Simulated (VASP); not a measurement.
# CsCl in VASP: further runs

Runs on CsCl. Level: PBEsol. Tasks: electric field gradients.

Everything below comes from runs of VASP 6.6.1. Logs are shortened: lines on timing, memory, paths and dates and some standing lists are left out, and cuts for length are marked.

### 1 The cell of the first run

The structure is trigonal, space group R-3m (No. 166). Conventional cell: a = 5.860 Å, b = 5.860 Å, c = 7.070 Å, α = 90.00°, β = 90.00°, γ = 120.00°. Within 4.6 Å of Cs (site symmetry -3m) lie 8 Cl at 3.53 to 3.58 Å and 6 Cs at 4.12 Å. Within 4.6 Å of Cl (site symmetry -3m) lie 8 Cs at 3.53 to 3.58 Å and 6 Cl at 4.12 Å.

### 2 Electric field gradients, PBEsol (equal xy, yz and zx shear strains of -1 %)

INCAR

```
SYSTEM = CsCl
PREC = Accurate
ENCUT = 400
EDIFF = 1E-8
ISMEAR = -1
SIGMA = 0.03
LREAL = .False.
LASPH = .True.
NELM = 120
ALGO = Normal
ISIF = 2
LWAVE = .False.
LCHARG = .False.
GGA = PS
LEFG = .True.
NBANDS = 15
GGA_COMPAT = .False.
```

KPOINTS

```
regular mesh
0
Gamma
  6 6 6
  0 0 0
```

POSCAR

```
CsCl
1.0
    4.1230000000     -0.0206150000     -0.0206150000
   -0.0206150000      4.1230000000     -0.0206150000
   -0.0206150000     -0.0206150000      4.1230000000
Cs Cl
1 1
Direct
    0.0000000000      0.0000000000      0.0000000000
    0.5000000000      0.5000000000      0.5000000000
```

Potentials or basis: VASP PAW PBE potentials, release 64 (Cs_sv, Cl).

The run is started by

```bash
> cat potpaw_PBE.64/Cs_sv/POTCAR potpaw_PBE.64/Cl/POTCAR > POTCAR
> mpirun -np 1 vasp_std > vasp.out
```

OUTCAR:

```text
SYSTEM = CsCl
   PREC = Accurate
   ENCUT = 400
   EDIFF = 1E-8
   ISMEAR = -1
   LREAL = .False.
   LASPH = .True.
   NELM = 120
   ISIF = 2
   GGA = PS

 ion  position               nearest neighbor table
   1  0.000  0.000  0.000-
   2  0.500  0.500  0.500-

  LATTYP: Found a trigonal (rhomboedric) cell.
 ALAT       =     4.1231030737
 COS(alpha) =    -0.0099745013

  Lattice vectors:

 A1 = (   4.1230000000,  -0.0206150000,  -0.0206150000)
 A2 = (  -0.0206150000,   4.1230000000,  -0.0206150000)
 A3 = (  -0.0206150000,  -0.0206150000,   4.1230000000)

Analysis of symmetry for initial positions (statically):
=====================================================================
 Subroutine PRICEL returns:
 Original cell was already a primitive cell.

 Routine SETGRP: Setting up the symmetry group for a
 trigonal (rhombohedral) supercell.

 Subroutine GETGRP returns: Found 12 space group operations
 (whereof 12 operations were pure point group operations)
 out of a pool of 12 trial point group operations.

The static configuration has the point symmetry D_3d.

Analysis of symmetry for dynamics (positions and initial velocities):
=====================================================================
 Subroutine PRICEL returns:
 Original cell was already a primitive cell.

 Routine SETGRP: Setting up the symmetry group for a
 trigonal (rhombohedral) supercell.

 Subroutine GETGRP returns: Found 12 space group operations
 (whereof 12 operations were pure point group operations)
 out of a pool of 12 trial point group operations.

The dynamic configuration has the point symmetry D_3d.

 Subroutine INISYM returns: Found 12 space group operations
 (whereof 12 operations are pure point group operations),
 and found     1 'primitive' translations

----------------------------------------------------------------------------------------

                                     Primitive cell

  volume of cell :      70.0821

  direct lattice vectors                    reciprocal lattice vectors
     4.123000000 -0.020615000 -0.020615000     0.242554027  0.001218864  0.001218864
    -0.020615000  4.123000000 -0.020615000     0.001218864  0.242554027  0.001218864
    -0.020615000 -0.020615000  4.123000000     0.001218864  0.001218864  0.242554027

  length of vectors
     4.123103074  4.123103074  4.123103074     0.242560152  0.242560152  0.242560152

  position of ions in fractional coordinates (direct lattice)
     0.000000000  0.000000000  0.000000000
     0.500000000  0.500000000  0.500000000

  ion indices of the primitive-cell ions
   primitive index   ion index
                 1           1
                 2           2

----------------------------------------------------------------------------------------

 KPOINTS: regular mesh

Automatic generation of k-mesh.
 Grid dimensions read from file:
 generate k-points for:    6    6    6

 Generating k-lattice:

  Cartesian coordinates                     Fractional coordinates (reciprocal lattice)
     0.040425671  0.000203144  0.000203144     0.166666667 -0.000000000 -0.000000000
     0.000203144  0.040425671  0.000203144    -0.000000000  0.166666667 -0.000000000
     0.000203144  0.000203144  0.040425671    -0.000000000 -0.000000000  0.166666667

  Length of vectors
     0.040426692  0.040426692  0.040426692

  Shift w.r.t. Gamma in fractional coordinates (k-lattice)
     0.000000000  0.000000000  0.000000000

 Subroutine IBZKPT returns following result:
 ===========================================

 Found     32 irreducible k-points:

 Following reciprocal coordinates:
            Coordinates               Weight
  0.000000  0.000000  0.000000      1.000000
  0.166667 -0.000000 -0.000000      6.000000
  0.333333  0.000000  0.000000      6.000000
  0.500000  0.000000  0.000000      3.000000
  0.166667  0.166667  0.000000      6.000000
  0.333333  0.166667  0.000000     12.000000
[... 16 lines left out ...]
  0.500000  0.500000  0.166667      6.000000
 -0.333333  0.500000  0.166667     12.000000
 [... further k-points ...]
   k-points           NKPTS =     32   k-points in BZ     NKDIM =     32   number of bands    NBANDS=     15
   number of dos      NEDOS =    301   number of ions     NIONS =      2
   total plane-waves  NPLWV =  21952
   dimension x,y,z NGX =    28 NGY =   28 NGZ =   28
   dimension x,y,z NGXF=    56 NGYF=   56 NGZF=   56
   ions per type =               1   1
   NGX,Y,Z   is equivalent  to a cutoff of  11.29, 11.29, 11.29 a.u.
   NGXF,Y,Z  is equivalent  to a cutoff of  22.58, 22.58, 22.58 a.u.
 SYSTEM =  CsCl
   PREC   = accura    normal or accurate (medium, high low for compatibility)
   ISTART =      0    job   : 0-new  1-cont  2-samecut
   ICHARG =      2    charge: 1-file 2-atom 10-const
   ISPIN  =      1    spin polarized calculation?
   LNONCOLLINEAR =      F non collinear calculations
   LSORBIT =      F    spin-orbit coupling
   LASPH  =      T    aspherical Exc in radial PAW
   ENCUT  =  400.0 eV  29.40 Ry    5.42 a.u.   6.72  6.72  6.72*2*pi/ulx,y,z
   NELM   =    120;   NELMIN=  2; NELMDL= -5     # of ELM steps
   EDIFF  = 0.1E-07   stopping-criterion for ELM
   LREAL  =      F    real-space projection
   EDIFFG = 0.1E-06   stopping-criterion for IOM
   NSW    =      0    number of steps for IOM
   IBRION =     -1    ionic relax: 0-MD 1-quasi-New 2-CG
   NFREE  =      0    steps in history (QN), initial steepest desc. (CG)
   ISIF   =      2    stress and relaxation
   ISYM   =      2    0-nonsym 1-usesym 2-fastsym
   POTIM  = 0.5000    time-step for ionic-motion
   TEBEG  =    0.0;   TEEND  =   0.0 temperature during run
   PSTRESS=    0.0 pullay stress
   NELECT =      16.0000    total number of electrons
   NUPDOWN=      -1.0000    fix difference up-down
   EMIN   =  10.00;   EMAX   =-10.00  energy-range for DOS
   EFERMI =   0.00;   METHOD = LEGACY
   ISMEAR =    -1;   SIGMA  =   0.03  broadening in eV -4-tet -1-fermi 0-gaus
   EFERMI_NEDOS =   21; number of points for ismear=-14 and -15
   IALGO  =     38    algorithm
   IMIX   =      4    mixing-type and parameters
     AMIX     =   0.40;   BMIX     =  1.00
     AMIX_MAG =   1.60;   BMIX_MAG =  1.00
  volume/ion in A,a.u.               =      35.04       236.47
  Fermi-wavevector in a.u.,A,eV,Ry     =   1.000566  1.890795 13.621231  1.001132
  Thomas-Fermi vector in A             =   2.132931
   LORBIT       =      0    0 simple, 1 ext, 2 COOP (PROOUT), +10 PAW based schemes
   GGA     = PS    functional components
   LHFCALC =     F    Hartree Fock is set to
   AEXX    =    0.0000 exact exchange contribution
   IVDW    =     0    specifies the selected vdW correction
   LEPSILON=     F    determine dielectric tensor
   LRPA    =     F    only Hartree local field effects (RPA)
 non-spin polarized calculation
  energy-cutoff  :      400.00
  volume of cell :       70.08
 maximum number of plane-waves:      1310
   NGX = 13   NGY = 13   NGZ = 13

 number of electron      16.0000003 magnetization

 Free energy of the ion-electron system (eV)
  ---------------------------------------------------
  ext. energy  EPLUGINS =         0.00000000
  ---------------------------------------------------
  free energy    TOTEN  =        -6.84122321 eV

  energy without entropy =       -6.84122321  energy(sigma->0) =       -6.84122321

 E-fermi :   0.2568     XC(G=0):  -8.4742

 val. band max:       -0.4022119591   @ k =   0.0000   0.0000   0.0000
 cond. band min:       4.6359756038   @ k =   0.0000   0.0000   0.0000
 fundamental gap:      5.0381875629
 Fermi energy:         0.2567799919

 k-point     1 :       0.0000    0.0000    0.0000
  band No.  band energies     occupation
      1     -19.7800      2.00000
      2     -12.5671      2.00000
      3      -6.2620      2.00000
      4      -6.2447      2.00000
      5      -6.2447      2.00000
      6      -0.4156      2.00000
      7      -0.4156      2.00000
      8      -0.4022      2.00000
      9       4.6360      0.00000
     10       4.8533      0.00000
     11       4.8533      0.00000
     12       9.5264      0.00000
     13       9.6161      0.00000
     14       9.6161      0.00000
     15      12.7295      0.00000

 k-point     2 :       0.1667   -0.0000   -0.0000
  band No.  band energies     occupation
      1     -19.7595      2.00000
      2     -12.5773      2.00000
      3      -6.4019      2.00000
      4      -6.2197      2.00000
      5      -6.2101      2.00000
      6      -0.7749      2.00000
      7      -0.4704      2.00000
      8      -0.4696      2.00000
      9       5.0413      0.00000
     10       5.2618      0.00000
     11       5.5255      0.00000
     12       9.3518      0.00000
     13       9.3647      0.00000
     14       9.7485      0.00000
     15      11.2338      0.00000

 k-point     3 :       0.3333    0.0000    0.0000
  band No.  band energies     occupation
      1     -19.7177      2.00000
      2     -12.6009      2.00000
      3      -6.6706      2.00000
      4      -6.1443      2.00000
      5      -6.1386      2.00000
      6      -1.3685      2.00000
      7      -0.6031      2.00000
      8      -0.5828      2.00000
      9       5.5331      0.00000
     10       6.4269      0.00000
     11       7.2060      0.00000
     12       9.0600      0.00000
     13       9.1259      0.00000
     14       9.4909      0.00000
     15      10.1490      0.00000
[... 343 lines left out ...]
 k-point    23 :       0.5000    0.5000    0.1667
  band No.  band energies     occupation
      1     -19.6091      2.00000
      2     -12.4579      2.00000
      3      -6.9895      2.00000
      4      -6.9788      2.00000
      5      -6.2259      2.00000
      6      -1.0298      2.00000
      7      -1.0168      2.00000
      8      -0.7862      2.00000
      9       6.0822      0.00000
     10       6.1889      0.00000
     11       7.5384      0.00000
     12       7.5801      0.00000
     13      10.9984      0.00000
     14      11.0771      0.00000
     15      11.9121      0.00000

 k-point    24 :      -0.3333    0.5000    0.1667
  band No.  band energies     occupation
      1     -19.6268      2.00000
      2     -12.4904      2.00000
      3      -6.9430      2.00000
      4      -6.7836      2.00000
      5      -6.2575      2.00000
      6      -1.1034      2.00000
      7      -1.0446      2.00000
      8      -0.6658      2.00000
      9       6.2738      0.00000
     10       6.3524      0.00000
     11       7.7369      0.00000
     12       7.8383      0.00000
     13       9.1062      0.00000
     14      10.4803      0.00000
     15      12.1419      0.00000

 [... further k-points ...]

------------------------ aborting loop because EDIFF is reached ----------------------------------------

  FORCE on cell =-STRESS in cart. coord.  units (eV):
  Direction    XX          YY          ZZ          XY          YZ          ZX
  --------------------------------------------------------------------------------------
  -------------------------------------------------------------------------------------
  Total       -0.2706797     -0.2706797     -0.2706797      0.0322447      0.0322447      0.0322447
  in kB       -6.1881239     -6.1881239     -6.1881239      0.7371597      0.7371597      0.7371597
  external PRESSURE =      -6.1881239 kB  Pullay stress =       0.0000000 kB

 VOLUME and BASIS-vectors are now :
 -----------------------------------------------------------------------------
  energy-cutoff  :      400.00
  volume of cell :       70.08
      direct lattice vectors                 reciprocal lattice vectors
     4.123000000 -0.020615000 -0.020615000     0.242554027  0.001218864  0.001218864
    -0.020615000  4.123000000 -0.020615000     0.001218864  0.242554027  0.001218864
    -0.020615000 -0.020615000  4.123000000     0.001218864  0.001218864  0.242554027

 POSITION                                       TOTAL-FORCE (eV/Angst)
 -----------------------------------------------------------------------------------
      0.00000      0.00000      0.00000        -0.000000     -0.000000     -0.000000
      2.04088      2.04088      2.04089         0.000000      0.000000      0.000000
 -----------------------------------------------------------------------------------
    total drift:                               -0.000000      0.000000      0.000000

  FREE ENERGIE OF THE ION-ELECTRON SYSTEM (eV)
  ---------------------------------------------------
  free  energy   TOTEN  =        -6.8412232104 eV

  energy  without entropy=       -6.8412232104  energy(sigma->0) =       -6.84122321

 Electric field gradients (V/A^2)
---------------------------------------------------------------------
 ion       V_xx      V_yy      V_zz      V_xy      V_xz      V_yz
---------------------------------------------------------------------
   1      -0.000     0.000    -0.000    -4.039    -4.039    -4.039
   2       0.000     0.000    -0.000    -0.501    -0.501    -0.501
---------------------------------------------------------------------

 Electric field gradients after diagonalization (V/A^2)
 (convention: |V_zz| > |V_xx| > |V_yy|)
----------------------------------------------------------------------
 ion       V_xx      V_yy      V_zz     asymmetry (V_yy - V_xx)/ V_zz
----------------------------------------------------------------------
   1       4.039     4.039    -8.079       0.000
   2       0.501     0.501    -1.001       0.000
----------------------------------------------------------------------

           NMR quadrupolar parameters

 Cq : quadrupolar parameter    Cq=e*Q*V_zz/h
 eta: asymmetry parameters     (V_yy - V_xx)/ V_zz
 Q  : nuclear electric quadrupole moment in mb (millibarn)
----------------------------------------------------------------------
 ion       Cq(MHz)       eta       Q (mb)
----------------------------------------------------------------------
   1      -0.020       0.000       1.000
   2      -0.002       0.000       1.000
----------------------------------------------------------------------
```

Wall time 32 s (1 thread of Intel Xeon 8259CL, shared host); peak memory 0.16 GiB.

Results:

| Quantity | Value |
| --- | --- |
| Free energy | -6.8412 eV |
| Pressure | -0.6 GPa |
| Band gap on the k mesh | 5.04 eV |
| Largest electric field gradient by atom | Cs -8.1; Cl -1.0 V/Å² |

Stress tensor (GPa, compression positive):
```
-0.62  0.07  0.07
 0.07 -0.62  0.07
 0.07  0.07 -0.62
```

Electric field gradients, principal values (V/Å²):
```
atom  least  middle  greatest (by size)
1 Cs  4.039   4.039              -8.079
2 Cl  0.501   0.501              -1.001
```

Caveat: the cell differs from its parent crystal (equal xy, yz and zx shear strains of -1 %); without QUAD_EFG the Cq values of the log hold for a quadrupole moment of 1 mb, not for the nuclei; the PAW data sets were made with another functional, which shifts forces and pressure a little; spin-orbit coupling is left out, which moves the levels of the heavy elements. A k mesh can miss the band edges.

(Continued in part 2 of 3.)
